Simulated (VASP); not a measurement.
A run of VASP 6.6.1 is set up as follows.

Contents of POSCAR:

```
Cu2O
1.0
    4.2463294841      4.2463294841      4.2463294841
    0.0000000000     -8.4926589682      4.2463294841
    4.2463294841      0.0000000000     -8.4926589682
Cu O
28 14
Direct
    0.3928571429      0.0714285714      0.8571428571
    0.5357142857      0.6428571429      0.7142857143
    0.8214285714      0.7857142857      0.4285714286
    0.1071428571      0.9285714286      0.1428571429
    0.6785714286      0.2142857143      0.5714285714
    0.9642857143      0.3571428571      0.2857142857
    0.2500000000      0.5000000000      0.0000000000
    0.5357142857      0.1428571429      0.2142857143
    0.6785714286      0.7142857143      0.0714285714
    0.9642857143      0.8571428571      0.7857142857
    0.2500000000      0.0000000000      0.5000000000
    0.8214285714      0.2857142857      0.9285714286
    0.1071428571      0.4285714286      0.6428571429
    0.3928571429      0.5714285714      0.3571428571
    0.3214285714      0.7857142857      0.9285714286
    0.4642857143      0.3571428571      0.7857142857
    0.7500000000      0.5000000000      0.5000000000
    0.0357142857      0.6428571429      0.2142857143
    0.6071428571      0.9285714286      0.6428571429
    0.8928571429      0.0714285714      0.3571428571
    0.1785714286      0.2142857143      0.0714285714
    0.7500000000      1.0000000000      1.0000000000
    0.8928571429      0.5714285714      0.8571428571
    0.1785714286      0.7142857143      0.5714285714
    0.4642857143      0.8571428571      0.2857142857
    0.0357142857      0.1428571429      0.7142857143
    0.3214285714      0.2857142857      0.4285714286
    0.6071428571      0.4285714286      0.1428571429
    0.5000000000      0.0000000000      0.0000000000
    0.6428571429      0.5714285714      0.8571428571
    0.9285714286      0.7142857143      0.5714285714
    0.2142857143      0.8571428571      0.2857142857
    0.7857142857      0.1428571429      0.7142857143
    0.0714285714      0.2857142857      0.4285714286
    0.3571428571      0.4285714286      0.1428571429
    0.1428571429      0.5714285714      0.8571428571
    0.2857142857      0.1428571429      0.7142857143
    0.5714285714      0.2857142857      0.4285714286
    0.8571428571      0.4285714286      0.1428571429
    0.4285714286      0.7142857143      0.5714285714
    0.7142857143      0.8571428571      0.2857142857
    1.0000000000      0.0000000000      0.0000000000
```

Contents of INCAR.step1:

```
  PREC = Accurate
  ENCUT = 660
  ISMEAR = 0
  SIGMA = 0.01
  LREAL = Auto
  LASPH = True
  NELM = 120
  NBANDS = 223
  GGA = PE
  ALGO = Normal
  EDIFF = 1E-5
  LWAVE = True
  LCHARG = False
  GGA_COMPAT = False
  KPAR = 2
  NCORE = 2
```

INCAR.step2

```
  PREC = Accurate
  ENCUT = 660
  EDIFF = 1E-6
  ISMEAR = 0
  SIGMA = 0.01
  LREAL = Auto
  LASPH = True
  NELM = 120
  ALGO = Normal
  ISIF = 2
  LWAVE = False
  LCHARG = True
  METAGGA = R2SCAN
  LMIXTAU = True
  LVHAR = True
  NBANDS = 223
  ISTART = 1
  GGA_COMPAT = False
  KPAR = 2
  NCORE = 2
```

The input KPOINTS:

```
Automatic mesh
0
Gamma
  2 2 2
  0.5 0.5 0.5
```

Potentials or basis: VASP PAW PBE potentials, release 64 (Cu, O).

Command:

```bash
$ cat potpaw_PBE.64/Cu/POTCAR potpaw_PBE.64/O/POTCAR > POTCAR
$ cp INCAR.step1 INCAR
$ mpirun -np 4 vasp_std > vasp.out
$ cp INCAR.step2 INCAR
$ mpirun -np 4 vasp_std > vasp.out
```

Problem. Predict the band gap on the k mesh.

Solution. 1.28 eV.

Problem. Estimate the pressure.

Solution. 0.7 GPa.

Forces on the atoms (eV/Å):
```
Cu   0.000  0.000  0.000
Cu   0.000  0.000  0.000
Cu   0.000  0.000  0.000
Cu   0.000  0.000  0.000
Cu   0.000  0.000  0.000
Cu   0.000  0.000  0.000
Cu   0.000  0.000  0.000
Cu   0.000  0.000  0.000
Cu   0.000  0.000  0.000
Cu   0.000  0.000  0.000
Cu   0.000  0.000  0.000
Cu   0.000  0.000  0.000
Cu   0.000  0.000  0.000
Cu   0.000  0.000  0.000
Cu   0.000  0.000  0.000
Cu   0.000  0.000  0.000
Cu   0.000  0.000  0.000
Cu   0.000  0.000  0.000
Cu   0.000  0.000  0.000
Cu   0.000  0.000  0.000
Cu   0.000  0.000  0.000
Cu   0.000  0.000  0.000
Cu   0.000  0.000  0.000
Cu   0.000  0.000  0.000
Cu   0.000  0.000  0.000
Cu   0.000  0.000  0.000
Cu   0.000  0.000  0.000
Cu   0.000  0.000  0.000
O    0.001  0.001  0.001
O    0.001  0.001  0.001
O    0.001  0.001  0.001
O    0.001  0.001  0.001
O    0.001  0.001  0.001
O    0.001  0.001  0.001
O    0.001  0.001  0.001
O   -0.001 -0.001 -0.001
O   -0.001 -0.001 -0.001
O   -0.001 -0.001 -0.001
O   -0.001 -0.001 -0.001
O   -0.001 -0.001 -0.001
O   -0.001 -0.001 -0.001
O   -0.001 -0.001 -0.001
```

Caveat: the PAW data sets were made with another functional, which shifts forces and pressure a little; a shifted mesh leaves out Γ, where band edges can lie. A k mesh can miss the band edges.

A run of the r2SCAN single point behind this (42 atoms in its input) needed 17 min of wall time on 4 MPI ranks of Intel Xeon Platinum 8259CL (Skylake/Cascade Lake). The host was shared with other jobs.
